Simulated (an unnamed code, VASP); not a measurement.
One calculation of Zr, two programs

```
Zr
1.0
     3.14358    0.00000    0.00000
    -1.57179    2.72242    0.00000
     0.00000    0.00000    5.09332
Zr
2
Cartesian
  0.0000 1.8149 1.2733
  1.5718 0.9075 3.8200
```

Alike in both runs: functional LDA; k mesh 16 × 16 × 9; occupations fermi-dirac, width 0.1 eV; no spin polarisation.

The unnamed code relaxed the structure, and its values are those at the end. VASP's run is a single point on that final structure, the one shown.

|  | VASP | unnamed code |
| --- | --- | --- |
| version | VASP 6.6.1 | unnamed code |
| potentials or method | VASP PAW LDA potentials, release 64 (Zr_sv) | PAW with the unnamed code's default frozen-core files, scalar-relativistic |
| plane-wave cutoff (eV) | 520 | 420 |
| valence electrons in the cell | 24 | 24 |

|  | VASP | unnamed code | unnamed code less VASP |
| --- | --- | --- | --- |
| pressure (GPa) | 0.1 | 0.0 | -0.10 |

LDA's correlation is that of Perdew and Zunger in VASP and of Perdew and Wang (1992) in the unnamed code.

Cost of the runs:

- unnamed code: 17 s of wall time on 1 thread of an Arm Neoverse V2, started by `dft run input.yaml --threads 1 --pin off --max-ram 3584MiB --backend cpu --events-out ev --progress --plain --runs-dir out`.

Each run was timed once on a shared host, so it is rough. The unnamed code's time covers its whole relaxation, of 4 steps. The unnamed code was a development build.
